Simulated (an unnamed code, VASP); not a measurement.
# One calculation of NaI, two programs

```
CELL_PARAMETERS angstrom
5.41649 0.00000 0.00000
-2.70825 4.69082 0.00000
0.00000 0.00000 6.45915
ATOMIC_POSITIONS crystal
Na 0.33333 0.66667 0.93745
Na 0.66667 0.33333 0.43745
I 0.33333 0.66667 0.43755
I 0.66667 0.33333 0.93755
```

Alike in both runs: task single point; functional PBE; k mesh 6 × 6 × 4; occupations fermi-dirac, width 0.02 eV; no spin polarisation.

|  | VASP | unnamed code |
| --- | --- | --- |
| version | VASP 6.6.1 | unnamed code |
| potentials or method | VASP PAW PBE potentials, release 64 (Na_pv, I) | plane waves, PAW |
| plane-wave cutoff (eV) | 520 | 420 |
| valence electrons in the cell | 28 | 52 |

```csv
,VASP,unnamed code,unnamed code less VASP
gap on the k mesh at the Fermi level (eV),3.56,3.56,+0.004
pressure (GPa),0.4,0.4,-0.01
```

With one functional, cell and mesh, what is left measures potentials, basis and numerics. VASP's potentials hold 28 valence electrons a cell and the unnamed code's 52, so a difference there can come from the potentials and not from the codes.

Neither program's run includes spin-orbit coupling.

Run times:

- unnamed code: 5 s of wall time on 4 threads of an AMD EPYC (Zen 3), started by `dft run input.yaml --threads 4 --pin off --max-ram 4608MiB --backend cpu --events-out ev --progress --plain --runs-dir out`.

Each time is that of a single run on a host shared with other jobs, which can slow it. A run may also have computed things that aren't shown. The unnamed code was a development build.
